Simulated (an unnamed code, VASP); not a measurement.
# LaLuAs2 in VASP and in the unnamed code

File POSCAR:

```
LaLuAs2
1.0
    4.2232600509      0.0000000000      0.0000000000
    0.0000000000      4.2232600509      0.0000000000
    0.0000000000      0.0000000000      5.9521047204
La As Lu
1 2 1
Direct
    0.0000000000      0.0000000000      0.0000000000
    0.0000000000      0.0000000000      0.5000000000
    0.5000000000      0.5000000000      0.0000000000
    0.5000000000      0.5000000000      0.5000000000
```

File INCAR.step1:

```
  PREC = Accurate
  ENCUT = 560
  ISMEAR = -1
  SIGMA = 0.02
  LREAL = F
  LASPH = T
  NELM = 200
  NBANDS = 41
  GGA = PE
  ALGO = Normal
  EDIFF = 1E-5
  LWAVE = T
  LCHARG = F
  GGA_COMPAT = F
  LMAXMIX = 6
```

File INCAR.step2:

```
  PREC = Accurate
  ENCUT = 560
  EDIFF = 1E-6
  ISMEAR = -1
  SIGMA = 0.02
  LREAL = F
  LASPH = T
  NELM = 200
  ALGO = Normal
  ISIF = 2
  LWAVE = F
  LCHARG = T
  METAGGA = R2SCAN
  LMIXTAU = T
  LELF = T
  LVHAR = T
  NBANDS = 41
  ISTART = 1
  GGA_COMPAT = F
  LMAXMIX = 6
```

The input KPOINTS:

```
regular mesh
0
Gamma
  4 4 4
```

Input for the unnamed code:

```yaml
crystal:
  lattice:
    - [4.2232600509, 0.0, 0.0]
    - [0.0, 4.2232600509, 0.0]
    - [0.0, 0.0, 5.9521047204]
  atoms:
    - { symbol: La, position: [0.0, 0.0, 0.0] }
    - { symbol: As, position: [0.0, 0.0, 0.5] }
    - { symbol: Lu, position: [0.5, 0.5, 0.5] }
    - { symbol: As, position: [0.5, 0.5, 0.0] }
kpoints:
  mp_grid: { grid: [4, 4, 4] }
hamiltonian:
  xc: r2scan
scf:
  occupations: { method: fermi_dirac, width: 0.02 }
  n_extra_bands: 5
output:
  forces: true
  stress: true
  eigenvalues: true
```

Alike in both runs: task single point; functional r2SCAN; k mesh 4 × 4 × 4; occupations fermi-dirac, width 0.02 eV; no spin polarisation.

```csv
,VASP,unnamed code
version,VASP 6.6.1,unnamed code
potentials or method,"VASP PAW PBE potentials, release 64 (La, As_d, Lu)",plane waves
plane-wave cutoff (eV),560,500
valence electrons in the cell,66,66
```

```csv
,VASP,unnamed code,unnamed code less VASP
pressure (GPa),0.0,0.0,-0.07
```

VASP's potentials were made for PBE, not for r2SCAN. The functional is the same, so the differences come from potentials, cutoffs and numerics.

The k mesh is coarse, so the values compare programs but aren't converged. Spin-orbit coupling is off throughout.

Run times:

|  | VASP | unnamed code |
| --- | --- | --- |
| wall time | not given | 4.1 s |
| run on | 1 core | 4 threads |
| processor | Intel Xeon Platinum 8259CL (Skylake/Cascade Lake) | not recorded |
| launch command | `mpirun -np 1 vasp_std > vasp.out` | `dft run input.yaml --threads 4 --pin off --max-ram 3686MiB --backend cpu --events-out ev --progress --plain --runs-dir out` |

Each time is that of a single run on a shared host, so it is rough. A run may also have computed things that aren't shown. The unnamed code was a development build. These times show the scale of the cost.
